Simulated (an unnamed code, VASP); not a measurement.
# One calculation of Cd2TeO, two programs

The input POSCAR:

```
Cd2TeO
1.0
    3.9815462408      0.0000000000      0.0000000000
    0.0000000000      3.9815462408      0.0000000000
    0.0000000000      0.0000000000      5.3991006739
O Cd Te
1 2 1
Direct
    0.0000000000      0.0000000000      0.0000000000
    0.0000000000      0.0000000000      0.5000000000
    0.5000000000      0.5000000000      0.0000000000
    0.5000000000      0.5000000000      0.5000000000
```

The input INCAR.step1:

```
PREC = Accurate
ENCUT = 520
ISMEAR = -1
SIGMA = 0.02
LREAL = False
LASPH = True
NELM = 100
NBANDS = 26
GGA = PE
ALGO = Normal
EDIFF = 1E-4
LWAVE = True
LCHARG = False
```

The input INCAR.step2:

```
PREC = Accurate
ENCUT = 520
EDIFF = 1E-7
ISMEAR = -1
SIGMA = 0.02
LREAL = False
LASPH = True
NELM = 100
ALGO = Normal
ISIF = 2
LWAVE = False
LCHARG = True
METAGGA = R2SCAN
LMIXTAU = True
LELF = True
LVHAR = True
NBANDS = 26
ISTART = 1
```

KPOINTS

```
Automatic mesh
0
Gamma
  6 6 6
```

Input for the unnamed code:

```yaml
crystal:
  lattice:
    - [3.9815462408, 0.0, 0.0]
    - [0.0, 3.9815462408, 0.0]
    - [0.0, 0.0, 5.3991006739]
  atoms:
    - { symbol: O, position: [0.0, 0.0, 0.0] }
    - { symbol: Cd, position: [0.0, 0.0, 0.5] }
    - { symbol: Te, position: [0.5, 0.5, 0.5] }
    - { symbol: Cd, position: [0.5, 0.5, 0.0] }
kpoints:
  mp_grid: { grid: [6, 6, 6] }
  band_path:
    path:
      - [0.0, 0.0, 0.0]
      - [0.0, 0.5, 0.0]
      - [0.5, 0.5, 0.0]
      - [0.0, 0.0, 0.5]
      - [0.0, 0.5, 0.5]
      - [0.5, 0.5, 0.5]
    npoints: 1
hamiltonian:
  xc: r2scan
scf:
  occupations: { method: fermi_dirac, width: 0.02 }
  n_extra_bands: 5
output:
  forces: true
  stress: true
  eigenvalues: true
```

Alike in both runs: task single point; functional r2SCAN; k mesh 6 × 6 × 6; occupations fermi-dirac, width 0.02 eV; no spin polarisation.

```csv
,VASP,unnamed code
version,VASP 6.6.1,unnamed code
potentials or method,"VASP PAW PBE potentials, release 64 (O, Cd, Te)","plane waves, PAW"
plane-wave cutoff (eV),520,500
valence electrons in the cell,36,62
```

```csv
,VASP,unnamed code,unnamed code less VASP
pressure (GPa),0.4,0.0,-0.42
```

VASP's potentials were made for PBE, not for r2SCAN. The functional is the same, so the differences come from potentials, cutoffs and numerics. VASP's potentials hold 36 valence electrons a cell and the unnamed code's 62, so a difference there can come from the potentials and not from the codes.

Neither program's run includes spin-orbit coupling.

Time and hardware:

- unnamed code: 7.4 s of wall time on 2 threads (processor not recorded), started by `dft run input.yaml --threads 2 --pin off --max-ram 2211MiB --backend cpu --events-out ev --progress --plain --runs-dir out`.

Each run was timed once on a host shared with other jobs, which can slow it. A time includes anything else that the run computed. The unnamed code was a development build. These times show the scale of the cost.
